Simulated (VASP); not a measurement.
A run of VASP 6.6.1 is set up as follows.

The input POSCAR:

```
ZrSi2Sb4
1.0
   -3.7333278955      3.7333278955      3.2041560682
    3.7333278955     -3.7333278955      3.2041560682
    3.7333278955      3.7333278955     -3.2041560682
Zr Si Sb
1 2 4
Direct
    0.0000000000      0.0000000000      0.0000000000
    0.0000000000      0.5000000000      0.5000000000
    0.5000000000      0.0000000000      0.5000000000
    0.0547279105      0.9452720895      0.5000000000
    0.5547279105      0.0547279105      0.1094558209
    0.9452720895      0.4452720895      0.8905441791
    0.4452720895      0.5547279105      0.5000000000
```

The input INCAR.step1:

```
PREC = Accurate
ENCUT = 550
ISMEAR = -1
SIGMA = 0.03
LREAL = False
LASPH = True
NELM = 120
NBANDS = 49
GGA = PE
ALGO = Normal
EDIFF = 1E-5
LWAVE = True
LCHARG = False
GGA_COMPAT = False
```

File INCAR.step2:

```
PREC = Accurate
ENCUT = 550
EDIFF = 1E-6
ISMEAR = -1
SIGMA = 0.03
LREAL = False
LASPH = True
NELM = 120
ALGO = Normal
ISIF = 2
LWAVE = False
LCHARG = False
METAGGA = R2SCAN
LMIXTAU = True
LUSE_VDW = True
IVDW_NL = 2
BPARAM = 11.95
CPARAM = 0.0093
NBANDS = 49
ISTART = 1
GGA_COMPAT = False
```

Contents of KPOINTS:

```
regular mesh
0
Gamma
  6 6 6
```

Potentials or basis: VASP PAW PBE potentials, release 64 (Zr_sv, Si, Sb_d_GW).

The run is started by

```console
$ cat potpaw_PBE.64/Zr_sv/POTCAR potpaw_PBE.64/Si/POTCAR potpaw_PBE.64/Sb_d_GW/POTCAR > POTCAR
$ cp INCAR.step1 INCAR
$ mpirun -np 1 vasp_std > vasp.out
$ cp INCAR.step2 INCAR
$ mpirun -np 1 vasp_std > vasp.out
```

Predict the band gap on the k mesh.

zero (bands 40 and 41 overlap by 0.59 eV).

What does it give for the pressure?

0.0 GPa.

What does it give for the largest force?

0.008 eV/Å.

Forces on the atoms (eV/Å):
```
Zr   0.000  0.000  0.000
Si   0.000  0.000  0.000
Si   0.000  0.000  0.000
Sb   0.006 -0.006  0.000
Sb  -0.006 -0.006  0.000
Sb   0.006  0.006  0.000
Sb  -0.006  0.006  0.000
```

Caveat: the PAW data sets were made with another functional, which shifts forces and pressure a little; spin-orbit coupling is left out, which moves the levels of the heavy elements.

Time and hardware: the VASP run behind this (7 atoms in its input) needed 17 min on one MPI rank of Intel Xeon Platinum 8559C (Emerald Rapids). The host was shared with other jobs, which can slow a run.
